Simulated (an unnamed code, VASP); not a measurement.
# TiO2: VASP beside the unnamed code

File INCAR:

```
PREC     = Accurate       # precision mode
ENCUT    = 520            # plane-wave cutoff, eV
EDIFF    = 1E-7           # SCF threshold, eV
ISMEAR   = 1              # smearing method
SIGMA    = 0.15           # smearing width, eV
LREAL    = Auto         
LASPH    = T              # aspherical terms in the spheres
NELM     = 60             # most SCF steps
ALGO     = Normal         # electronic algorithm
ISIF     = 2              # what is computed and relaxed
LWAVE    = F              # write WAVECAR
LCHARG   = F              # write CHGCAR
LDIPOL   = T            
IDIPOL   = 3            
DIPOL    = 0.5 0.5 0.483
GGA      = PE             # functional
NBANDS   = 87             # bands
```

File KPOINTS:

```
regular mesh
0
Gamma
  6 6 1
```

Contents of POSCAR:

```
TiO2
1.0
    5.4582037439      0.0000000000      0.0000000000
   -4.1464013349      3.5495554764      0.0000000000
    0.0000000000      0.0000000000     21.8171369526
Ti O
6 12
Direct
    0.0000000000      0.0000000000      0.2750131703
    0.2841451418      0.7158548582      0.3153059511
    0.1365805672      0.8634194328      0.4361842937
    0.4207257089      0.5792742911      0.4764770745
    0.2731611343      0.7268388657      0.5973554171
    0.5573062761      0.4426937239      0.6376481979
    0.8203224160      0.1796775840      0.3085528811
    0.1044675578      0.8955324422      0.3488456619
    0.4638227258      0.5361772742      0.2817662404
    0.3162581511      0.6837418489      0.4026445829
    0.9569029832      0.0430970168      0.4697240045
    0.2410481250      0.7589518750      0.5100167853
    0.6004032929      0.3995967071      0.4429373638
    0.4528387183      0.5471612817      0.5638157063
    0.0934835503      0.9065164497      0.6308951279
    0.3776286921      0.6223713079      0.6711879087
    0.7369838601      0.2630161399      0.6041084872
    0.5894192854      0.4105807146      0.7249868297
```

Input for the unnamed code:

```yaml
crystal:
  lattice:
    - [5.458203743906964, 0.0, 0.0]
    - [-4.146401334919784, 3.5495554763625576, 0.0]
    - [0.0, -0.0, 21.817136952631376]
  atoms:
    - { symbol: Ti, position: [0.0, 0.0, 0.2750131702902629] }
    - { symbol: Ti, position: [0.2841451417893026, 0.7158548582106976, 0.3153059511401747] }
    - { symbol: O, position: [0.8203224160254153, 0.17967758397458466, 0.30855288106972945] }
    - { symbol: O, position: [0.10446755781471793, 0.8955324421852822, 0.34884566191964117] }
    - { symbol: O, position: [0.46382272576388706, 0.5361772742361129, 0.28176624036070813] }
    - { symbol: O, position: [0.31625815113179456, 0.6837418488682052, 0.40264458291044336] }
    - { symbol: Ti, position: [0.1365805671572103, 0.8634194328427897, 0.43618429368990974] }
    - { symbol: Ti, position: [0.4207257089465128, 0.5792742910534873, 0.4764770745398216] }
    - { symbol: O, position: [0.9569029831826259, 0.043097016817374385, 0.4697240044693763] }
    - { symbol: O, position: [0.2410481249719283, 0.7589518750280719, 0.5100167853192881] }
    - { symbol: O, position: [0.6004032929210974, 0.3995967070789027, 0.442937363760355] }
    - { symbol: O, position: [0.45283871828900507, 0.547161281710995, 0.5638157063100903] }
    - { symbol: Ti, position: [0.27316113431442046, 0.7268388656855793, 0.5973554170895566] }
    - { symbol: Ti, position: [0.5573062761037233, 0.44269372389627715, 0.6376481979394684] }
    - { symbol: O, position: [0.09348355033983595, 0.9065164496601639, 0.6308951278690231] }
    - { symbol: O, position: [0.3776286921291385, 0.6223713078708615, 0.671187908718935] }
    - { symbol: O, position: [0.7369838600783075, 0.2630161399216924, 0.6041084871600019] }
    - { symbol: O, position: [0.5894192854462155, 0.41058071455378453, 0.724986829709737] }
kpoints:
  mp_grid:
    grid: [6, 6, 1]
efield:
  axis: 3
  dipole_correction: true
scf:
  convergence:
    dr2_threshold: 1.0e-10
  occupations:
    method: cold
    width: 0.15
output:
  write_potential: true
  forces: true
```

Alike in both runs: task single point; functional PBE; k mesh 6 × 6 × 1; no spin polarisation.

|  | VASP | unnamed code |
| --- | --- | --- |
| version | VASP 6.6.1 | unnamed code |
| potentials or method | VASP PAW PBE potentials, release 64 (Ti_sv, O), cutoff 520 eV | plane waves, PAW |
| occupations | methfessel-paxton of order 1, width 0.15 eV | cold, width 0.15 eV |
| valence electrons in the cell | 144 | 144 |

VASP gave:

- gap on the k mesh at the Fermi level (eV): none
- rms of the force components (eV/Å): 1.190

Q: Estimate the unnamed code's values.

A: gap on the k mesh at the Fermi level (eV): none; rms of the force components (eV/Å): 1.193.

A gap of «none» marks a metal or a gap that the smearing closes. The unnamed code's warnings: vacuum density over bound, xc potential rough in thin density.
